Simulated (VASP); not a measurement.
# LaH (P1) in VASP: single point with PBE

Aim: the single point of LaH with PBE.

Everything below comes from runs of VASP 6.6.1. Logs are shortened: lines on timing, memory, paths and dates and some standing lists are left out, and cuts for length are marked.

**1. The cell of the first run**

The typed cell holds 2 atoms: a = 4.200 Å, b = 4.200 Å, c = 4.200 Å, α = 90.00°, β = 90.00°, γ = 90.00°.

**2. Single point, PBE**

Contents of INCAR:

```
  PREC = Accurate
  ENCUT = 500
  EDIFF = 1E-6
  ISMEAR = -1
  SIGMA = 0.3
  LREAL = False
  LASPH = True
  NELM = 200
  ALGO = Normal
  ISIF = 2
  LWAVE = False
  LCHARG = False
  GGA = PE
  NBANDS = 13
  GGA_COMPAT = False
  LMAXMIX = 6
```

Contents of KPOINTS:

```
Automatic mesh
0
Gamma
  1 1 1
```

Contents of POSCAR:

```
LaH
1.0
    4.2000000000      0.0000000000      0.0000000000
    0.0000000000      4.2000000000      0.0000000000
    0.0000000000      0.0000000000      4.2000000000
La H
1 1
Direct
    0.0000000000      0.0000000000      0.0000000000
    0.2816229596      0.1689737758      0.1267303318
```

Potentials or basis: VASP PAW PBE potentials, release 64 (La, H).

On the command line:

```
> cat potpaw_PBE.64/La/POTCAR potpaw_PBE.64/H/POTCAR > POTCAR
> mpirun -np 1 vasp_gam > vasp.out
```

OUTCAR:

```text
PREC = Accurate
   ENCUT = 500
   EDIFF = 1E-6
   ISMEAR = -1
   LREAL = False
   LASPH = True
   NELM = 200
   ISIF = 2
   GGA = PE

 ion  position               nearest neighbor table
   1  0.000  0.000  0.000-   2 1.48
   2  0.282  0.169  0.127-   1 1.48

  LATTYP: Found a simple cubic cell.
 ALAT       =     4.2000000000

  Lattice vectors:

 A1 = (   4.2000000000,   0.0000000000,   0.0000000000)
 A2 = (   0.0000000000,   4.2000000000,   0.0000000000)
 A3 = (   0.0000000000,   0.0000000000,   4.2000000000)

Analysis of symmetry for initial positions (statically):
=====================================================================
 Subroutine PRICEL returns:
 Original cell was already a primitive cell.

 Routine SETGRP: Setting up the symmetry group for a
 simple cubic supercell.

 Subroutine GETGRP returns: Found  1 space group operations
 (whereof  1 operations were pure point group operations)
 out of a pool of 48 trial point group operations.

The static configuration has the point symmetry C_1 .

Analysis of symmetry for dynamics (positions and initial velocities):
=====================================================================
 Subroutine PRICEL returns:
 Original cell was already a primitive cell.

 Routine SETGRP: Setting up the symmetry group for a
 simple cubic supercell.

 Subroutine GETGRP returns: Found  1 space group operations
 (whereof  1 operations were pure point group operations)
 out of a pool of 48 trial point group operations.

The dynamic configuration has the point symmetry C_1 .

 Subroutine INISYM returns: Found  1 space group operations
 (whereof  1 operations are pure point group operations),
 and found     1 'primitive' translations

----------------------------------------------------------------------------------------

                                     Primitive cell

  volume of cell :      74.0880

  direct lattice vectors                    reciprocal lattice vectors
     4.200000000  0.000000000  0.000000000     0.238095238  0.000000000  0.000000000
     0.000000000  4.200000000  0.000000000     0.000000000  0.238095238  0.000000000
     0.000000000  0.000000000  4.200000000     0.000000000  0.000000000  0.238095238

  length of vectors
     4.200000000  4.200000000  4.200000000     0.238095238  0.238095238  0.238095238

  position of ions in fractional coordinates (direct lattice)
     0.000000000  0.000000000  0.000000000
     0.281622960  0.168973776  0.126730332

  ion indices of the primitive-cell ions
   primitive index   ion index
                 1           1
                 2           2

----------------------------------------------------------------------------------------

 KPOINTS: Automatic mesh

Automatic generation of k-mesh.
 Grid dimensions read from file:
 generate k-points for:    1    1    1

 Generating k-lattice:

  Cartesian coordinates                     Fractional coordinates (reciprocal lattice)
     0.238095238  0.000000000  0.000000000     1.000000000  0.000000000  0.000000000
     0.000000000  0.238095238  0.000000000     0.000000000  1.000000000  0.000000000
     0.000000000  0.000000000  0.238095238     0.000000000  0.000000000  1.000000000

  Length of vectors
     0.238095238  0.238095238  0.238095238

  Shift w.r.t. Gamma in fractional coordinates (k-lattice)
     0.000000000  0.000000000  0.000000000

 Subroutine IBZKPT returns following result:
 ===========================================

 Found      1 irreducible k-points:

 Following reciprocal coordinates:
            Coordinates               Weight
  0.000000  0.000000  0.000000      1.000000
   k-points           NKPTS =      1   k-points in BZ     NKDIM =      1   number of bands    NBANDS=     13
   number of dos      NEDOS =    301   number of ions     NIONS =      2
   total plane-waves  NPLWV =  32768
   dimension x,y,z NGX =    32 NGY =   32 NGZ =   32
   dimension x,y,z NGXF=    64 NGYF=   64 NGZF=   64
   ions per type =               1   1
   NGX,Y,Z   is equivalent  to a cutoff of  12.67, 12.67, 12.67 a.u.
   NGXF,Y,Z  is equivalent  to a cutoff of  25.33, 25.33, 25.33 a.u.
 SYSTEM =  unknown system
   PREC   = accura    normal or accurate (medium, high low for compatibility)
   ISTART =      0    job   : 0-new  1-cont  2-samecut
   ICHARG =      2    charge: 1-file 2-atom 10-const
   ISPIN  =      1    spin polarized calculation?
   LNONCOLLINEAR =      F non collinear calculations
   LSORBIT =      F    spin-orbit coupling
   LASPH  =      T    aspherical Exc in radial PAW
   ENCUT  =  500.0 eV  36.75 Ry    6.06 a.u.   7.66  7.66  7.66*2*pi/ulx,y,z
   NELM   =    200;   NELMIN=  2; NELMDL= -5     # of ELM steps
   EDIFF  = 0.1E-05   stopping-criterion for ELM
   LREAL  =      F    real-space projection
   EDIFFG = 0.1E-04   stopping-criterion for IOM
   NSW    =      0    number of steps for IOM
   IBRION =     -1    ionic relax: 0-MD 1-quasi-New 2-CG
   NFREE  =      0    steps in history (QN), initial steepest desc. (CG)
   ISIF   =      2    stress and relaxation
   ISYM   =      2    0-nonsym 1-usesym 2-fastsym
   POTIM  = 0.5000    time-step for ionic-motion
   TEBEG  =    0.0;   TEEND  =   0.0 temperature during run
   PSTRESS=    0.0 pullay stress
   NELECT =      12.0000    total number of electrons
   NUPDOWN=      -1.0000    fix difference up-down
   EMIN   =  10.00;   EMAX   =-10.00  energy-range for DOS
   EFERMI =   0.00;   METHOD = LEGACY
   ISMEAR =    -1;   SIGMA  =   0.30  broadening in eV -4-tet -1-fermi 0-gaus
   EFERMI_NEDOS =   21; number of points for ismear=-14 and -15
   IALGO  =     38    algorithm
   IMIX   =      4    mixing-type and parameters
     AMIX     =   0.40;   BMIX     =  1.00
     AMIX_MAG =   1.60;   BMIX_MAG =  1.00
  volume/ion in A,a.u.               =      37.04       249.99
  Fermi-wavevector in a.u.,A,eV,Ry     =   0.892386  1.686365 10.835031  0.796352
  Thomas-Fermi vector in A             =   2.014328
   LORBIT       =      0    0 simple, 1 ext, 2 COOP (PROOUT), +10 PAW based schemes
   GGA     = PE    functional components
   LHFCALC =     F    Hartree Fock is set to
   AEXX    =    0.0000 exact exchange contribution
   IVDW    =     0    specifies the selected vdW correction
   LEPSILON=     F    determine dielectric tensor
   LRPA    =     F    only Hartree local field effects (RPA)
 non-spin polarized calculation
  energy-cutoff  :      500.00
  volume of cell :       74.09
 maximum number of plane-waves:       932
 NGX is ok and might be reduce to    30
   NGX = 15   NGY = 15   NGZ = 15

 number of electron      12.0000000 magnetization

 Free energy of the ion-electron system (eV)
  ---------------------------------------------------
  ext. energy  EPLUGINS =         0.00000000
  ---------------------------------------------------
  free energy    TOTEN  =        -7.40594649 eV

  energy without entropy =       -6.97486278  energy(sigma->0) =       -7.19040464

 E-fermi :   1.8589     XC(G=0):  -7.1505

 val. band max:        1.2174410784   @ k =   0.0000   0.0000   0.0000
 cond. band min:       2.5382013468   @ k =   0.0000   0.0000   0.0000
 fundamental gap:      1.3207602684
 Fermi energy:         1.8588623803

 k-point     1 :       0.0000    0.0000    0.0000
  band No.  band energies     occupation
      1     -30.8565      2.00000
      2     -15.4051      2.00000
      3     -14.3135      2.00000
      4     -14.2180      2.00000
      5      -1.2237      1.99993
      6       1.2174      1.78910
      7       2.5382      0.18822
      8       3.2426      0.01966
      9       4.2349      0.00073
     10       4.2524      0.00069
     11       4.2710      0.00064
     12       4.3327      0.00052
     13       4.3411      0.00051

------------------------ aborting loop because EDIFF is reached ----------------------------------------

  FORCE on cell =-STRESS in cart. coord.  units (eV):
  Direction    XX          YY          ZZ          XY          YZ          ZX
  --------------------------------------------------------------------------------------
  -------------------------------------------------------------------------------------
  Total        8.6122020      1.3928412     -0.0959748      6.0539602      1.2780633      4.2716186
  in kB      186.2416963     30.1206486     -2.0754855    130.9188780     27.6385378     92.3751547
  external PRESSURE =      71.4289531 kB  Pullay stress =       0.0000000 kB

 VOLUME and BASIS-vectors are now :
 -----------------------------------------------------------------------------
  energy-cutoff  :      500.00
  volume of cell :       74.09
      direct lattice vectors                 reciprocal lattice vectors
     4.200000000  0.000000000  0.000000000     0.238095238  0.000000000  0.000000000
     0.000000000  4.200000000  0.000000000     0.000000000  0.238095238  0.000000000
     0.000000000  0.000000000  4.200000000     0.000000000  0.000000000  0.238095238

 POSITION                                       TOTAL-FORCE (eV/Angst)
 -----------------------------------------------------------------------------------
      0.00000      0.00000      0.00000       -10.221031     -2.858956     -1.695370
      1.18282      0.70969      0.53227        10.221031      2.858956      1.695370
 -----------------------------------------------------------------------------------
    total drift:                               -0.000273      0.000225      0.000171

  FREE ENERGIE OF THE ION-ELECTRON SYSTEM (eV)
  ---------------------------------------------------
  free  energy   TOTEN  =        -7.4059464938 eV

  energy  without entropy=       -6.9748627762  energy(sigma->0) =       -7.19040464
```

It took 12 s on 1 thread of Intel Xeon 8481C, shared host; peak memory 0.17 GiB.

Results:

```
Free energy   : -7.4059 eV
Pressure      : 7.1 GPa
Largest force : 10.748 eV/Å
```

Forces on the atoms (eV/Å):
```
La  -10.221  -2.859  -1.695
H    10.221   2.859   1.695
```

Stress tensor (GPa, compression positive):
```
18.62 13.09  9.24
13.09  3.01  2.76
 9.24  2.76 -0.21
```

Caveat: the k points lie up to 1.50 Å⁻¹ apart, too coarse for converged energies, forces and pressures; so wide a smearing shifts energies and pressures; spin-orbit coupling is left out, which moves the levels of the heavy elements; forces of over 1 eV/Å act on the atoms, so gaps and moduli don't describe the material at rest.
